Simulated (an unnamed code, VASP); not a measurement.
## LiH in VASP and in the unnamed code

File INCAR:

```
SYSTEM = LiH
ALGO = Normal
EDIFF = 1E-6
EDIFFG = -0.04
ENCUT = 600
GGA = PE
IBRION = 2
ISIF = 3
ISMEAR = 0
LASPH = .TRUE.
LCHARG = .FALSE.
LREAL = .FALSE.
LWAVE = .FALSE.
NELM = 100
NSW = 90
PREC = Accurate
SIGMA = 0.1
```

Contents of KPOINTS:

```
k-points
0
G
  10 10 10
  0 0 0
```

The input POSCAR:

```
LiH
1.0
    0.8545148000     -3.3499291400      0.0000000000
    0.8545148000      3.3499291400      0.0000000000
   -0.8545148000      0.0000000000      3.3499291400
Li H
2 2
Direct
    0.5000000000      0.5000000000      0.0000000000
    0.5000000000      0.5000000000      0.5000000000
    0.0000000000      0.5000000000      0.5000000000
    0.5000000000      0.0000000000      0.0000000000
```

Input for the unnamed code:

```yaml
crystal:
  lattice:
    - [0.8545148, -3.34992914, 0.0]
    - [0.8545148, 3.34992914, 0.0]
    - [-0.8545148, 0.0, 3.34992914]
  atoms:
    - { symbol: Li, position: [0.5, 0.5, 0.0] }
    - { symbol: Li, position: [0.5, 0.5, 0.5] }
    - { symbol: H, position: [0.0, 0.5, 0.5] }
    - { symbol: H, position: [0.5, 0.0, 0.0] }
basis:
  ecutwfc: 420
kpoints:
  mp_grid: { grid: [10, 10, 10] }
hamiltonian:
  xc: pbe
scf:
  occupations: { method: gaussian, width: 0.1 }
  lower_state_search: "off"
output:
  forces: true
  stress: true
  eigenvalues: true
relax:
  adjacent_minimum: "off"
  f_tol: 0.04
  max_steps: 70
  cell: { stress_tol: 0.4 }
```

Alike in both runs: task relaxation of cell and atoms; functional PBE; k mesh 10 × 10 × 10; occupations gaussian, width 0.1 eV; no spin polarisation.

|  | VASP | unnamed code |
| --- | --- | --- |
| version | VASP 6.6.1 | unnamed code |
| potentials or method | VASP PAW PBE potentials, release 64 (Li_sv, H), cutoff 600 eV | scalar-relativistic, plane waves, PAW |
| valence electrons in the cell | 8 | 8 |

```csv
,VASP,unnamed code,unnamed code less VASP
relaxed volume (Å³/atom),9.00,17.26,+8.261
relaxed length of the cell vector where the two differ most in proportion (Å),4.975,7.598,+2.6232
```

One of these differences is far larger than is usual between the two programs; its cause wasn't traced.

The k mesh is coarse, so the values compare programs but aren't converged. Noted on VASP's run: the cutoff is under 1.25 times that of the potentials, so the pressure is a little rough; the volume moved by over 15 %.

Cost of the runs:

- unnamed code: 172 s of wall time on 1 thread of an Arm Neoverse V1, started by `dft run input.yaml --threads 1 --pin off --max-ram 2560MiB --backend cpu --events-out ev --progress --plain --runs-dir out`.

Each time is that of a single run on a host shared with other jobs, which can slow it. The unnamed code's time covers its whole relaxation, of 31 steps. The unnamed code was a development build.
